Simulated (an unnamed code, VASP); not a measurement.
# LiF: VASP beside the unnamed code

```
Li F
1.0
     0.00000    1.95362    1.95362
     1.95362    0.00000    1.95362
     1.95362    1.95362    0.00000
Li F
1 1
Direct
  0.00000 0.00000 0.00000
  0.50000 0.50000 0.50000
```

Alike in both runs: functional LDA; k mesh 10 × 10 × 10; occupations gaussian, width 0.02 eV; no spin polarisation.

The unnamed code relaxed the structure, and its values are those at the end. VASP's run is a single point on that final structure, the one shown.

|  | VASP | unnamed code |
| --- | --- | --- |
| version | VASP 6.6.1 | unnamed code |
| potentials or method | VASP PAW LDA potentials, release 64 (Li_sv, F), cutoff 750 eV | scalar-relativistic, plane waves, PAW |
| valence electrons in the cell | 10 | 10 |

```tsv
	VASP	unnamed code	unnamed code less VASP
gap on the k mesh at the Fermi level (eV)	9.69	9.71	+0.016
least direct gap on the mesh (eV)	9.69	9.71	+0.016
pressure (GPa)	-0.4	0.0	+0.41
```

LDA's correlation is that of Perdew and Zunger in VASP and of Perdew and Wang (1992) in the unnamed code.

Time and hardware:

- unnamed code: 2 s of wall time on 2 threads of an Arm Neoverse V1, started by `dft run input.yaml --threads 2 --pin off --max-ram 5120MiB --backend cpu --events-out ev --progress --plain --runs-dir out`.

Each time is that of a single run on a host shared with other jobs, which can slow it. The unnamed code's time covers its whole relaxation, of 5 steps. The unnamed code was a development build.
